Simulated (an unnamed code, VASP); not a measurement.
Two plane-wave programs on NbP

```
Nb P
1.0
    -1.66918    1.66918    5.73202
     1.66918   -1.66918    5.73202
     1.66918    1.66918   -5.73202
Nb P
2 2
Direct
  0.74982 0.74982 0.00000
  0.49982 0.99982 0.50000
  0.33281 0.33281 0.00000
  0.08281 0.58281 0.50000
```

Alike in both runs: task single point; functional PBE; k mesh 10 × 10 × 10; occupations fermi-dirac, width 0.02 eV; no spin polarisation.

|  | VASP | unnamed code |
| --- | --- | --- |
| version | VASP 6.6.1 | unnamed code |
| potentials or method | VASP PAW PBE potentials, release 64 (Nb_sv, P) | plane waves, PAW |
| plane-wave cutoff (eV) | 520 | 420 |
| valence electrons in the cell | 36 | 36 |

|  | VASP | unnamed code | unnamed code less VASP |
| --- | --- | --- | --- |
| pressure (GPa) | 0.1 | 0.5 | +0.40 |
| traceless stress, the component that is largest in VASP (GPa) | -0.43 | -0.45 | -0.023 |
| rms of the force components (eV/Å) | 0.009 | 0.010 | +0.0008 |

Atom by atom the forces differ by 0.001 eV/Å (rms over components).

Time and hardware:

|  | VASP | unnamed code |
| --- | --- | --- |
| wall time | not given | 21 s |
| run on | 1 core | 2 threads |
| processor | Intel Xeon Platinum 8488C (Sapphire Rapids) | Arm Neoverse N1 |
| launch command | `mpirun -np 1 vasp_std > vasp.out` | `dft run input.yaml --threads 2 --pin off --max-ram 2211MiB --backend cpu --events-out ev --progress --plain --runs-dir out` |

Each time is that of a single run on a host shared with other jobs, which can slow it. A run may also have computed things that aren't shown. The unnamed code was a development build. These times show the scale of the cost.
